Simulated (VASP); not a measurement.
# AlGaN2 (P3m1) in VASP: further runs, part 3 of 3

VASP 6.6.1.

### 6 Single point, LDA (strain -0.0450 x Voigt [0, 0, 1, 0, 0, 0])

Input file INCAR:

```
SYSTEM = AlGaN2
PREC = Accurate
ENCUT = 600
EDIFF = 1E-6
ISMEAR = 0
SIGMA = 0.05
LREAL = .False.
LASPH = .True.
NELM = 120
ALGO = Normal
ISIF = 2
LWAVE = .False.
LCHARG = .False.
NBANDS = 21
GGA_COMPAT = .False.
```

Input file KPOINTS:

```
Automatic mesh
0
Gamma
  9 9 6
  0 0 0
```

Input file POSCAR:

```
AlGaN2
1.0
    3.1452826441      0.0000000000      0.0000000000
   -1.5726413220      2.7238946719      0.0000000000
    0.0000000000      0.0000000000      4.8675335122
Al Ga N
1 1 2
Direct
    0.0000000000      0.0000000000      0.9992637700
    0.6666666667      0.3333333333      0.4971742100
    0.6666666667      0.3333333333      0.1118036400
    0.0000000000      0.0000000000      0.6281583900
```

Potentials or basis: VASP PAW LDA potentials, release 64 (Al, Ga_d, N).

Launch:

```bash
$ cat potpaw_LDA.64/Al/POTCAR potpaw_LDA.64/Ga_d/POTCAR potpaw_LDA.64/N/POTCAR > POTCAR
$ mpirun -np 1 vasp_std > vasp.out
```

OUTCAR:

```text
SYSTEM = AlGaN2
   PREC = Accurate
   ENCUT = 600
   EDIFF = 1E-6
   ISMEAR = 0
   LREAL = .False.
   LASPH = .True.
   NELM = 120
   ISIF = 2

 ion  position               nearest neighbor table
   1  0.000  0.000  0.999-   4 1.81   3 1.90   3 1.90   3 1.90   2 3.03   2 3.03   2 3.03   2 3.04
                             2 3.04   2 3.04
   2  0.667  0.333  0.497-   3 1.88   4 1.92   4 1.92   4 1.92   1 3.03   1 3.03   1 3.03   1 3.04
                             1 3.04   1 3.04
   3  0.667  0.333  0.112-   2 1.88   1 1.90   1 1.90   1 1.90
   4  0.000  0.000  0.628-   1 1.81   2 1.92   2 1.92   2 1.92

  LATTYP: Found a hexagonal cell.
 ALAT       =     3.1452826441
 C/A-ratio  =     1.5475663280

  Lattice vectors:

 A1 = (   3.1452826441,   0.0000000000,   0.0000000000)
 A2 = (  -1.5726413220,   2.7238946719,   0.0000000000)
 A3 = (   0.0000000000,   0.0000000000,   4.8675335122)

Analysis of symmetry for initial positions (statically):
=====================================================================
 Subroutine PRICEL returns:
 Original cell was already a primitive cell.

 Routine SETGRP: Setting up the symmetry group for a
 hexagonal supercell.

 Subroutine GETGRP returns: Found  6 space group operations
 (whereof  6 operations were pure point group operations)
 out of a pool of 24 trial point group operations.

The static configuration has the point symmetry C_3v.

Analysis of symmetry for dynamics (positions and initial velocities):
=====================================================================
 Subroutine PRICEL returns:
 Original cell was already a primitive cell.

 Routine SETGRP: Setting up the symmetry group for a
 hexagonal supercell.

 Subroutine GETGRP returns: Found  6 space group operations
 (whereof  6 operations were pure point group operations)
 out of a pool of 24 trial point group operations.

The dynamic configuration has the point symmetry C_3v.

 Subroutine INISYM returns: Found  6 space group operations
 (whereof  6 operations are pure point group operations),
 and found     1 'primitive' translations

----------------------------------------------------------------------------------------

                                     Primitive cell

  volume of cell :      41.7022

  direct lattice vectors                    reciprocal lattice vectors
     3.145282644  0.000000000  0.000000000     0.317936451  0.183560695  0.000000000
    -1.572641322  2.723894672  0.000000000     0.000000000  0.367121391  0.000000000
     0.000000000  0.000000000  4.867533512     0.000000000  0.000000000  0.205442859

  length of vectors
     3.145282644  3.145282644  4.867533512     0.367121391  0.367121391  0.205442859

  position of ions in fractional coordinates (direct lattice)
     0.000000000  0.000000000  0.999263770
     0.666666667  0.333333333  0.497174210
     0.666666667  0.333333333  0.111803640
     0.000000000  0.000000000  0.628158390

  ion indices of the primitive-cell ions
   primitive index   ion index
                 1           1
                 2           2
                 3           3
                 4           4

----------------------------------------------------------------------------------------

 KPOINTS: Automatic mesh

Automatic generation of k-mesh.
 Grid dimensions read from file:
[... 23 lines left out ...]
  0.111111  0.000000  0.000000      6.000000
  0.222222  0.000000  0.000000      6.000000
  0.333333  0.000000  0.000000      6.000000
  0.444444  0.000000  0.000000      6.000000
  0.111111  0.111111  0.000000      6.000000
[... 16 lines left out ...]
  0.222222  0.111111  0.166667     12.000000
 -0.111111  0.333333  0.166667     12.000000
 [... further k-points ...]
   k-points           NKPTS =     62   k-points in BZ     NKDIM =     62   number of bands    NBANDS=     21
   number of dos      NEDOS =    301   number of ions     NIONS =      4
   total plane-waves  NPLWV =  31360
   dimension x,y,z NGX =    28 NGY =   28 NGZ =   40
   dimension x,y,z NGXF=    56 NGYF=   56 NGZF=   80
   ions per type =               1   1   2
   NGX,Y,Z   is equivalent  to a cutoff of  14.80, 14.80, 13.66 a.u.
   NGXF,Y,Z  is equivalent  to a cutoff of  29.60, 29.60, 27.32 a.u.
 SYSTEM =  AlGaN2
   PREC   = accura    normal or accurate (medium, high low for compatibility)
   ISTART =      0    job   : 0-new  1-cont  2-samecut
   ICHARG =      2    charge: 1-file 2-atom 10-const
   ISPIN  =      1    spin polarized calculation?
   LNONCOLLINEAR =      F non collinear calculations
   LSORBIT =      F    spin-orbit coupling
   LASPH  =      T    aspherical Exc in radial PAW
   ENCUT  =  600.0 eV  44.10 Ry    6.64 a.u.   6.28  6.28  9.72*2*pi/ulx,y,z
   NELM   =    120;   NELMIN=  2; NELMDL= -5     # of ELM steps
   EDIFF  = 0.1E-05   stopping-criterion for ELM
   LREAL  =      F    real-space projection
   EDIFFG = 0.1E-04   stopping-criterion for IOM
   NSW    =      0    number of steps for IOM
   IBRION =     -1    ionic relax: 0-MD 1-quasi-New 2-CG
   NFREE  =      0    steps in history (QN), initial steepest desc. (CG)
   ISIF   =      2    stress and relaxation
   ISYM   =      2    0-nonsym 1-usesym 2-fastsym
   POTIM  = 0.5000    time-step for ionic-motion
   TEBEG  =    0.0;   TEEND  =   0.0 temperature during run
   PSTRESS=    0.0 pullay stress
   NELECT =      26.0000    total number of electrons
   NUPDOWN=      -1.0000    fix difference up-down
   EMIN   =  10.00;   EMAX   =-10.00  energy-range for DOS
   EFERMI =   0.00;   METHOD = LEGACY
   ISMEAR =     0;   SIGMA  =   0.05  broadening in eV -4-tet -1-fermi 0-gaus
   EFERMI_NEDOS =   21; number of points for ismear=-14 and -15
   IALGO  =     38    algorithm
   IMIX   =      4    mixing-type and parameters
     AMIX     =   0.40;   BMIX     =  1.00
     AMIX_MAG =   1.60;   BMIX_MAG =  1.00
  volume/ion in A,a.u.               =      10.43        70.36
  Fermi-wavevector in a.u.,A,eV,Ry     =   1.398555  2.642886 26.612408  1.955957
  Thomas-Fermi vector in A             =   2.521702
   LORBIT       =      0    0 simple, 1 ext, 2 COOP (PROOUT), +10 PAW based schemes
   GGA     = CA    functional components
   LHFCALC =     F    Hartree Fock is set to
   AEXX    =    0.0000 exact exchange contribution
   IVDW    =     0    specifies the selected vdW correction
   LEPSILON=     F    determine dielectric tensor
   LRPA    =     F    only Hartree local field effects (RPA)
 non-spin polarized calculation
 Gauss-broadening in eV      SIGMA  =   0.05
  energy-cutoff  :      600.00
  volume of cell :       41.70
 maximum number of plane-waves:      1411
 NGX is ok and might be reduce to    28
   NGX = 13   NGY = 13   NGZ = 19

 number of electron      25.9999998 magnetization

 Free energy of the ion-electron system (eV)
  ---------------------------------------------------
  ext. energy  EPLUGINS =         0.00000000
  ---------------------------------------------------
  free energy    TOTEN  =       -30.24176612 eV

  energy without entropy =      -30.24176612  energy(sigma->0) =      -30.24176612

 E-fermi :   6.2430     XC(G=0): -11.9328

 val. band max:        5.9980973188   @ k =   0.0000   0.0000   0.0000
 cond. band min:       9.2735926068   @ k =   0.0000   0.0000   0.0000
 fundamental gap:      3.2754952880
 Fermi energy:         6.2430069963

 k-point     1 :       0.0000    0.0000    0.0000
  band No.  band energies     occupation
      1      -9.8664      2.00000
      2      -8.4468      2.00000
      3      -7.2436      2.00000
      4      -7.2436      2.00000
      5      -6.9591      2.00000
      6      -6.9591      2.00000
[... 565 lines left out ...]
     20      18.1294      0.00000
     21      19.5178      0.00000

 [... further k-points ...]

------------------------ aborting loop because EDIFF is reached ----------------------------------------

  FORCE on cell =-STRESS in cart. coord.  units (eV):
  Direction    XX          YY          ZZ          XY          YZ          ZX
  --------------------------------------------------------------------------------------
  -------------------------------------------------------------------------------------
  Total       -0.3449851     -0.3449851      5.2668734     -0.0000000     -0.0000000      0.0000000
  in kB      -13.2541524    -13.2541524    202.3506131     -0.0000000     -0.0000000      0.0000000
  external PRESSURE =      58.6141028 kB  Pullay stress =       0.0000000 kB

 VOLUME and BASIS-vectors are now :
 -----------------------------------------------------------------------------
  energy-cutoff  :      600.00
  volume of cell :       41.70
      direct lattice vectors                 reciprocal lattice vectors
     3.145282644  0.000000000  0.000000000     0.317936451  0.183560695  0.000000000
    -1.572641322  2.723894672  0.000000000     0.000000000  0.367121391  0.000000000
     0.000000000  0.000000000  4.867533512     0.000000000  0.000000000  0.205442859

 POSITION                                       TOTAL-FORCE (eV/Angst)
 -----------------------------------------------------------------------------------
      0.00000      0.00000      4.86395         0.000000     -0.000000      0.821036
      1.57264      0.90796      2.42001        -0.000000      0.000000      0.673119
      1.57264      0.90796      0.54421         0.000000     -0.000000     -0.542172
      0.00000      0.00000      3.05758        -0.000000      0.000000     -0.951983
 -----------------------------------------------------------------------------------
    total drift:                               -0.000000     -0.000000     -0.000189

  FREE ENERGIE OF THE ION-ELECTRON SYSTEM (eV)
  ---------------------------------------------------
  free  energy   TOTEN  =       -30.2417661220 eV

  energy  without entropy=      -30.2417661220  energy(sigma->0) =      -30.24176612
```

OSZICAR:

```text
N       E                     dE             d eps       ncg     rms          rms(c)
DAV:   1     0.206081942436E+03    0.20608E+03   -0.13484E+04  2784   0.203E+03
DAV:   2    -0.103724102368E+02   -0.21645E+03   -0.20201E+03  2882   0.478E+02
DAV:   3    -0.344882664564E+02   -0.24116E+02   -0.23763E+02  2989   0.118E+02
DAV:   4    -0.351293857683E+02   -0.64112E+00   -0.64014E+00  3257   0.205E+01
DAV:   5    -0.351409888706E+02   -0.11603E-01   -0.11602E-01  3043   0.269E+00    0.118E+01
DAV:   6    -0.303248640046E+02    0.48161E+01   -0.14549E+01  3935   0.538E+01    0.395E+00
DAV:   7    -0.303069419392E+02    0.17922E-01   -0.10338E+00  2889   0.765E+00    0.267E+00
DAV:   8    -0.302517315489E+02    0.55210E-01   -0.17211E-01  3348   0.394E+00    0.803E-01
DAV:   9    -0.302414681663E+02    0.10263E-01   -0.33114E-02  3465   0.286E+00    0.288E-01
DAV:  10    -0.302418584219E+02   -0.39026E-03   -0.57845E-03  3099   0.533E-01    0.118E-01
DAV:  11    -0.302417695393E+02    0.88883E-04   -0.31506E-04  3193   0.138E-01    0.358E-02
DAV:  12    -0.302417664824E+02    0.30569E-05   -0.21898E-05  3103   0.412E-02    0.151E-02
DAV:  13    -0.302417661220E+02    0.36041E-06   -0.29997E-06  2892   0.171E-02
   1 F= -.30241766E+02 E0= -.30241766E+02  d E =-.220820E-14
```

Run time: 2 min. Hardware: 1 thread of Intel Xeon 8481C, shared host; peak memory 0.2 GiB.

What came out:

* Free energy: -30.2418 eV
* Pressure: 5.9 GPa
* Largest force: 0.952 eV/Å
* Band gap on the k mesh: 3.28 eV

Forces on the atoms (eV/Å):
```
Al   0.000  0.000  0.821
Ga   0.000  0.000  0.673
N    0.000  0.000 -0.542
N    0.000  0.000 -0.952
```

Caveat: the cell differs from its parent crystal (strain -0.0450 x Voigt [0, 0, 1, 0, 0, 0]); the stress differs along the axes, from -1 to 20 GPa. A k mesh can miss the band edges.

### 7 The runs side by side

| cell | gap on the mesh (eV) | pressure (GPa) | largest force (eV/Å) |
| --- | --- | --- | --- |
| a = 3.145, b = 3.145, c = 5.173 Å, angles 90.0, 90.0, 120.0°, 4 atoms | 2.75 | -6.9 | 0.23 |
| a = 3.145, b = 3.145, c = 5.364 Å, angles 90.0, 90.0, 120.0°, 4 atoms | 2.33 | -12.2 | 0.32 |
| a = 3.145, b = 3.145, c = 5.020 Å, angles 90.0, 90.0, 120.0°, 4 atoms | 3.05 | -1.3 | 0.36 |
| a = 3.145, b = 3.145, c = 4.944 Å, angles 90.0, 90.0, 120.0°, 4 atoms | 3.20 | 2.1 | 0.62 |
| a = 3.145, b = 3.145, c = 4.868 Å, angles 90.0, 90.0, 120.0°, 4 atoms | 3.28 | 5.9 | 0.95 |

Alike in all rows: task single point; level LDA; potentials or basis VASP PAW LDA potentials, release 64 (Al, Ga_d, N); no spin polarisation; k mesh 9 × 9 × 6; cutoff (eV) 600; smearing gaussian 0.05 eV.

Caveats: the stress differs along the axes, from -10 to -5 GPa (at least some runs); the stress differs along the axes, from -23 to -7 GPa (at least some runs); the stress differs along the axes, from -3 to 3 GPa (at least some runs); the stress differs along the axes, from -2 to 11 GPa (at least some runs); the stress differs along the axes, from -1 to 20 GPa (at least some runs).

Absolute energies hang on the potentials; compare differences alone.
